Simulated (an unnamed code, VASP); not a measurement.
# Two plane-wave programs on Si3As

```
CELL_PARAMETERS angstrom
3.49184 0.00000 0.00000
-1.74592 3.02402 0.00000
0.00000 0.00000 6.53195
ATOMIC_POSITIONS crystal
Si 0.33333 0.66667 0.50000
Si 0.00000 0.00000 0.73158
Si 0.00000 0.00000 0.26842
As 0.33333 0.66667 0.00000
```

Change from the starting cell: species swapped into the Tc3N type (P-6m2, No. 187).

Alike in both runs: task relaxation of cell and atoms; functional PBE; k mesh 18 × 18 × 8; occupations gaussian, width 0.1 eV; no spin polarisation.

|  | VASP | unnamed code |
| --- | --- | --- |
| version | VASP 6.6.1 | unnamed code |
| potentials or method | VASP PAW PBE potentials, release 64 (Si, As) | scalar-relativistic, plane waves, PAW |
| plane-wave cutoff (eV) | 600 | 420 |
| valence electrons in the cell | 17 | 27 |

The unnamed code gave:

| Item | Value |
| --- | --- |
| gap on the k mesh at the Fermi level, each at its own relaxed structure (eV) | none |
| relaxed volume (Å³/atom) | 17.23 |
| relaxed length of the cell vector where the two differ most in proportion (Å) | 3.508 |

**Question.** What did VASP give for the same quantities?

**Answer.** gap on the k mesh at the Fermi level, each at its own relaxed structure (eV): none; relaxed volume (Å³/atom): 17.24; relaxed length of the cell vector where the two differ most in proportion (Å): 3.511.

A gap of «none» marks a metal or a gap that the smearing closes. VASP's potentials hold 17 valence electrons a cell and the unnamed code's 27, so a difference there can come from the potentials and not from the codes.

Cost of the runs:

|  | VASP | unnamed code |
| --- | --- | --- |
| wall time | not given | 48 s |
| run on | 1 core | 1 thread |
| processor | Intel Xeon 6975P-C (Granite Rapids) | AMD EPYC 9R45 (Zen 5) |
| launch command | `mpirun -np 1 vasp_std > vasp.out` | `dft run input.yaml --threads 1 --pin off --max-ram 2560MiB --backend cpu --events-out ev --progress --plain --runs-dir out` |

Each run was timed once on a host shared with other jobs, which can slow it. The unnamed code's time covers its whole relaxation, of 6 steps. The unnamed code was a development build. These times show the scale of the cost.
